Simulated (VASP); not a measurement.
# Bi2Se3 (R-3m) in VASP: single point with PBE

Aim: the single point of Bi2Se3 with PBE.

Program: VASP 6.6.1. These are calculated values, not measurements. Logs are shortened: lines on timing, memory, paths and dates and some standing lists are left out, and cuts for length are marked.

## 1. The cell of the first run

It takes space group R-3m (No. 166, trigonal). Conventional cell: a = 4.105 Å, b = 4.105 Å, c = 27.999 Å, α = 90.00°, β = 90.00°, γ = 120.00°. Within 3.7 Å of Bi (site symmetry 3m) lie 6 Se at 2.83 to 3.03 Å. Within 4.2 Å of Se (site symmetry -3m) lie 6 Bi at 3.03 Å and 12 Se at 4.11 to 4.18 Å. Se (site symmetry 3m) has 3 Bi at 2.83 Å and 3 Se at 3.41 Å within 3.7 Å.

## 2. Single point, PBE, non-collinear spin, zero start, spin-orbit coupling (27.24 Å³/atom)

INCAR reads:

```
SYSTEM = Bi2Se3
PREC = Accurate
ENCUT = 520
EDIFF = 1E-6
ISMEAR = 0
SIGMA = 0.05
LREAL = .FALSE.
LASPH = .TRUE.
NELM = 150
ALGO = Normal
ISIF = 2
LWAVE = .FALSE.
LCHARG = .FALSE.
MAGMOM = 0 0 0 0 0 0 0 0 0 0 0 0 0 0 0
LORBIT = 11
LSORBIT = .TRUE.
GGA_COMPAT = .FALSE.
LORBMOM = .TRUE.
GGA = PE
NBANDS = 63
```

KPOINTS reads:

```
regular mesh
0
G
  6 6 6
  0 0 0
```

POSCAR reads:

```
Bi2Se3
1.0
    2.0526193060      1.1850803089      9.3328778122
   -2.0526193060      1.1850803089      9.3328778122
    0.0000000000     -2.3701606177      9.3328778122
Bi Se
2 3
Direct
    0.4010046516      0.4010046516      0.4010046516
    0.5989953484      0.5989953484      0.5989953484
    0.0000000000      0.0000000000      0.0000000000
    0.2104979480      0.2104979480      0.2104979480
    0.7895020520      0.7895020520      0.7895020520
```

Potentials or basis: VASP PAW PBE potentials, release 64 (Bi_d, Se).

Run with:

```
> cat potpaw_PBE.64/Bi_d/POTCAR potpaw_PBE.64/Se/POTCAR > POTCAR
> mpirun -np 1 vasp_ncl > vasp.out
```

OUTCAR:

```text
SYSTEM = Bi2Se3
   PREC = Accurate
   ENCUT = 520
   EDIFF = 1E-6
   ISMEAR = 0
   LREAL = .FALSE.
   LASPH = .TRUE.
   NELM = 150
   ISIF = 2
   LORBIT = 11
   LSORBIT = .TRUE.
   GGA = PE

 ion  position               nearest neighbor table
   1  0.401  0.401  0.401-   5 2.83   5 2.83   5 2.83   3 3.03   3 3.03   3 3.03
   2  0.599  0.599  0.599-   4 2.83   4 2.83   4 2.83   3 3.03   3 3.03   3 3.03
   3  0.000  0.000  0.000-   2 3.03   2 3.03   1 3.03   1 3.03   2 3.03   1 3.03
   4  0.210  0.210  0.210-   2 2.83   2 2.83   2 2.83
   5  0.790  0.790  0.790-   1 2.83   1 2.83   1 2.83

  LATTYP: Found a trigonal (rhomboedric) cell.
 ALAT       =     9.6291364935
 COS(alpha) =     0.9091192027

  Lattice vectors:

 A1 = (   2.0526193060,   1.1850803089,   9.3328778122)
 A2 = (  -2.0526193060,   1.1850803089,   9.3328778122)
 A3 = (   0.0000000000,  -2.3701606177,   9.3328778122)

Analysis of symmetry for initial positions (statically):
=====================================================================
 Subroutine PRICEL returns:
 Original cell was already a primitive cell.

 Routine SETGRP: Setting up the symmetry group for a
 trigonal (rhombohedral) supercell.

 Subroutine GETGRP returns: Found 12 space group operations
 (whereof 12 operations were pure point group operations)
 out of a pool of 12 trial point group operations.

The static configuration has the point symmetry D_3d.

Analysis of symmetry for dynamics (positions and initial velocities):
=====================================================================
 Subroutine PRICEL returns:
 Original cell was already a primitive cell.

 Routine SETGRP: Setting up the symmetry group for a
 trigonal (rhombohedral) supercell.

 Subroutine GETGRP returns: Found 12 space group operations
 (whereof 12 operations were pure point group operations)
 out of a pool of 12 trial point group operations.

The dynamic configuration has the point symmetry D_3d.

Analysis of structural, dynamic, and magnetic symmetry:
=====================================================================
 Subroutine PRICEL returns:
 Original cell was already a primitive cell.

 Routine SETGRP: Setting up the symmetry group for a
 trigonal (rhombohedral) supercell.

 Subroutine GETGRP returns: Found 12 space group operations
 (whereof 12 operations were pure point group operations)
 out of a pool of 12 trial point group operations.

The overall configuration has the point symmetry D_3d.

 Subroutine INISYM returns: Found 12 space group operations
 (whereof 12 operations are pure point group operations),
 and found     1 'primitive' translations

----------------------------------------------------------------------------------------

                                     Primitive cell

  volume of cell :     136.2144

  direct lattice vectors                    reciprocal lattice vectors
     2.052619306  1.185080309  9.332877812     0.243591200  0.140637445  0.035716029
    -2.052619306  1.185080309  9.332877812    -0.243591200  0.140637445  0.035716029
     0.000000000 -2.370160618  9.332877812     0.000000000 -0.281274890  0.035716029

  length of vectors
     9.629136494  9.629136494  9.629136494     0.283533417  0.283533417  0.283533417

  position of ions in fractional coordinates (direct lattice)
     0.401004652  0.401004652  0.401004652
     0.598995348  0.598995348  0.598995348
     0.000000000  0.000000000  0.000000000
     0.210497948  0.210497948  0.210497948
     0.789502052  0.789502052  0.789502052

  ion indices of the primitive-cell ions
   primitive index   ion index
                 1           1
                 2           2
                 3           3
                 4           4
                 5           5

----------------------------------------------------------------------------------------

 KPOINTS: regular mesh

Automatic generation of k-mesh.
 Grid dimensions read from file:
 generate k-points for:    6    6    6

 Generating k-lattice:

  Cartesian coordinates                     Fractional coordinates (reciprocal lattice)
     0.040598533  0.023439574  0.005952671     0.166666667  0.000000000  0.000000000
    -0.040598533  0.023439574  0.005952671     0.000000000  0.166666667  0.000000000
     0.000000000 -0.046879148  0.005952671     0.000000000  0.000000000  0.166666667

  Length of vectors
     0.047255569  0.047255569  0.047255569

  Shift w.r.t. Gamma in fractional coordinates (k-lattice)
     0.000000000  0.000000000  0.000000000

 Subroutine IBZKPT returns following result:
[... 72 lines left out ...]
  Thomas-Fermi vector in A             =   2.292949
   LORBIT       =     11    0 simple, 1 ext, 2 COOP (PROOUT), +10 PAW based schemes
   GGA     = PE    functional components
   LHFCALC =     F    Hartree Fock is set to
   AEXX    =    0.0000 exact exchange contribution
   IVDW    =     0    specifies the selected vdW correction
   LEPSILON=     F    determine dielectric tensor
   LRPA    =     F    only Hartree local field effects (RPA)
 Gauss-broadening in eV      SIGMA  =   0.05
  energy-cutoff  :      520.00
  volume of cell :      136.21
 maximum number of plane-waves:      7426
   NGX = 35   NGY = 35   NGZ = 35

 number of electron      48.0000001 magnetization      -0.0000000     -0.0000000     -0.0000000

 number of electron      48.0000001 magnetization      -0.0000000     -0.0000000      0.0000000

 number of electron      48.0000001 magnetization       0.0000000      0.0000000      0.0000000

 number of electron      48.0000001 magnetization      -0.0000000      0.0000000      0.0000000

 Free energy of the ion-electron system (eV)
  ---------------------------------------------------
  ext. energy  EPLUGINS =         0.00000000
  ---------------------------------------------------
  free energy    TOTEN  =       -21.37068306 eV

  energy without entropy =      -21.37068306  energy(sigma->0) =      -21.37068306

 E-fermi :   5.3236     XC(G=0):  -9.6891

 val. band max:        5.1345146153   @ k =   0.5000   0.5000   0.3333
 cond. band min:       5.4968497447   @ k =   0.0000   0.0000   0.0000
 fundamental gap:      0.3623351294
 Fermi energy:         5.3235542635

 k-point     1 :       0.0000    0.0000    0.0000
  band No.  band energies     occupation
      1     -19.2916      1.00000
      2     -19.2916      1.00000
      3     -19.2914      1.00000
      4     -19.2914      1.00000
      5     -19.2807      1.00000
      6     -19.2807      1.00000
[... 1501 lines left out ...]
     59      10.0125      0.00000
     60      10.0125      0.00000

 [... further k-points ...]

 [bands above 60 left out]

------------------------ aborting loop because EDIFF is reached ----------------------------------------

  FORCE on cell =-STRESS in cart. coord.  units (eV):
  Direction    XX          YY          ZZ          XY          YZ          ZX
  --------------------------------------------------------------------------------------
  -------------------------------------------------------------------------------------
  Total        4.3912011      4.3912011      4.5490300      0.0000000      0.0000000      0.0000000
  in kB       51.6500673     51.6500673     53.5064777      0.0000000      0.0000000      0.0000000
  external PRESSURE =      52.2688708 kB  Pullay stress =       0.0000000 kB

 VOLUME and BASIS-vectors are now :
 -----------------------------------------------------------------------------
  energy-cutoff  :      520.00
  volume of cell :      136.21
      direct lattice vectors                 reciprocal lattice vectors
     2.052619306  1.185080309  9.332877812     0.243591200  0.140637445  0.035716029
    -2.052619306  1.185080309  9.332877812    -0.243591200  0.140637445  0.035716029
     0.000000000 -2.370160618  9.332877812     0.000000000 -0.281274890  0.035716029

 POSITION                                       TOTAL-FORCE (eV/Angst)
 -----------------------------------------------------------------------------------
      0.00000      0.00000     11.22758        -0.000000     -0.000000     -0.211946
      0.00000      0.00000     16.77105        -0.000000      0.000000      0.211946
      0.00000      0.00000      0.00000         0.000000      0.000000      0.000000
      0.00000      0.00000      5.89365        -0.000000     -0.000000     -0.450502
      0.00000      0.00000     22.10498        -0.000000      0.000000      0.450502
 -----------------------------------------------------------------------------------
    total drift:                                0.000000      0.000000     -0.000000

  FREE ENERGIE OF THE ION-ELECTRON SYSTEM (eV)
  ---------------------------------------------------
  free  energy   TOTEN  =       -21.3706830627 eV

  energy  without entropy=      -21.3706830610  energy(sigma->0) =      -21.37068306

 orbital moment (x)

 # of ion     p       d       tot
 ----------------------------------------
  1         0.000   0.000   0.000
  2         0.000   0.000   0.000
  3         0.000   0.000   0.000
  4         0.000  -0.000  -0.000
  5        -0.000  -0.000  -0.000
 ----------------------------------------
           -0.000   0.000   0.000

 orbital moment (y)

 # of ion     p       d       tot
 ----------------------------------------
  1        -0.000   0.000  -0.000
  2        -0.000   0.000  -0.000
  3         0.000   0.000   0.000
  4        -0.000  -0.000  -0.000
  5        -0.000   0.000  -0.000
 ----------------------------------------
           -0.000   0.000  -0.000

 orbital moment (z)

 # of ion     p       d       tot
 ----------------------------------------
  1         0.000   0.000   0.000
  2         0.000   0.000   0.000
  3         0.000  -0.000   0.000
  4         0.000   0.000   0.000
  5         0.000  -0.000  -0.000
 ----------------------------------------
            0.000   0.000   0.000

 Spin-Orbit-Coupling matrix elements

 Ion:    1  E_soc:     -1.3340586
 l=   1
     0.0000000    -0.1580726    -0.1555581
    -0.1580726     0.0000000    -0.1580726
    -0.1555581    -0.1580726     0.0000000
 l=   2
     0.0000000    -0.0130048     0.0000000    -0.0130048    -0.0522848
    -0.0130048     0.0000000    -0.0390601    -0.0129018    -0.0130048
     0.0000000    -0.0390601     0.0000000    -0.0390601     0.0000000
    -0.0130048    -0.0129018    -0.0390601     0.0000000    -0.0130048
    -0.0522848    -0.0130048     0.0000000    -0.0130048     0.0000000
 l=   3
     0.0000000     0.0000000     0.0000000     0.0000000     0.0000000     0.0000000     0.0000000
     0.0000000     0.0000000     0.0000000     0.0000000     0.0000000     0.0000000     0.0000000
     0.0000000     0.0000000     0.0000000     0.0000000     0.0000000     0.0000000     0.0000000
     0.0000000     0.0000000     0.0000000     0.0000000     0.0000000     0.0000000     0.0000000
[... 69 lines left out ...]
 l=   2
     0.0000000     0.0000028     0.0000000     0.0000028     0.0000116
     0.0000028     0.0000000     0.0000070     0.0000036     0.0000028
     0.0000000     0.0000070     0.0000000     0.0000070     0.0000000
     0.0000028     0.0000036     0.0000070     0.0000000     0.0000028
     0.0000116     0.0000028     0.0000000     0.0000028     0.0000000
 l=   3
     0.0000000     0.0000000     0.0000000     0.0000000     0.0000000     0.0000000     0.0000000
     0.0000000     0.0000000     0.0000000     0.0000000     0.0000000     0.0000000     0.0000000
     0.0000000     0.0000000     0.0000000     0.0000000     0.0000000     0.0000000     0.0000000
     0.0000000     0.0000000     0.0000000     0.0000000     0.0000000     0.0000000     0.0000000
     0.0000000     0.0000000     0.0000000     0.0000000     0.0000000     0.0000000     0.0000000
     0.0000000     0.0000000     0.0000000     0.0000000     0.0000000     0.0000000     0.0000000
     0.0000000     0.0000000     0.0000000     0.0000000     0.0000000     0.0000000     0.0000000

 total charge

# of ion       s       p       d       tot
------------------------------------------
    1        1.613   1.107   9.970  12.690
    2        1.613   1.107   9.970  12.690
    3        1.476   2.332   0.024   3.832
    4        1.495   2.268   0.026   3.789
    5        1.495   2.268   0.026   3.789
--------------------------------------------------
tot          7.691   9.082  20.015  36.789

 magnetization (x)

# of ion       s       p       d       tot
------------------------------------------
    1        0.000  -0.000  -0.000  -0.000
    2        0.000  -0.000  -0.000  -0.000
    3       -0.000  -0.000   0.000  -0.000
    4       -0.000   0.000  -0.000  -0.000
    5       -0.000   0.000  -0.000  -0.000
--------------------------------------------------
tot         -0.000  -0.000  -0.000  -0.000

 magnetization (y)

# of ion       s       p       d       tot
------------------------------------------
    1        0.000  -0.000   0.000  -0.000
    2        0.000   0.000   0.000   0.000
    3        0.000   0.000   0.000   0.000
    4       -0.000   0.000   0.000  -0.000
    5        0.000   0.000   0.000   0.000
--------------------------------------------------
tot         -0.000   0.000   0.000  -0.000

 magnetization (z)

# of ion       s       p       d       tot
------------------------------------------
    1        0.000   0.000   0.000   0.000
    2        0.000   0.000   0.000   0.000
    3        0.000   0.000   0.000   0.000
    4        0.000   0.000   0.000   0.000
    5        0.000   0.000   0.000   0.000
--------------------------------------------------
tot          0.000   0.000   0.000   0.000
```

Wall time 41 min (1 thread of AMD EPYC 9R45 (Zen 5), shared host); peak memory 2.1 GiB.

Results:

* Free energy: -21.3707 eV
* Pressure: 5.2 GPa
* Largest force: 0.451 eV/Å
* Net moment: 0.00 μB per cell
* Valence electrons inside the program's atomic spheres: Bi 12.69; Se 3.83, 3.79 (each value once)

Forces on the atoms (eV/Å):
```
Bi   0.000  0.000 -0.212
Bi   0.000  0.000  0.212
Se   0.000  0.000  0.000
Se   0.000  0.000 -0.451
Se   0.000  0.000  0.451
```

Moments on the atoms (μB; x, y, z):
```
Bi  0.00 0.00 0.00
Bi  0.00 0.00 0.00
Se  0.00 0.00 0.00
Se  0.00 0.00 0.00
Se  0.00 0.00 0.00
```

Caveat: the cell stands under pressure.
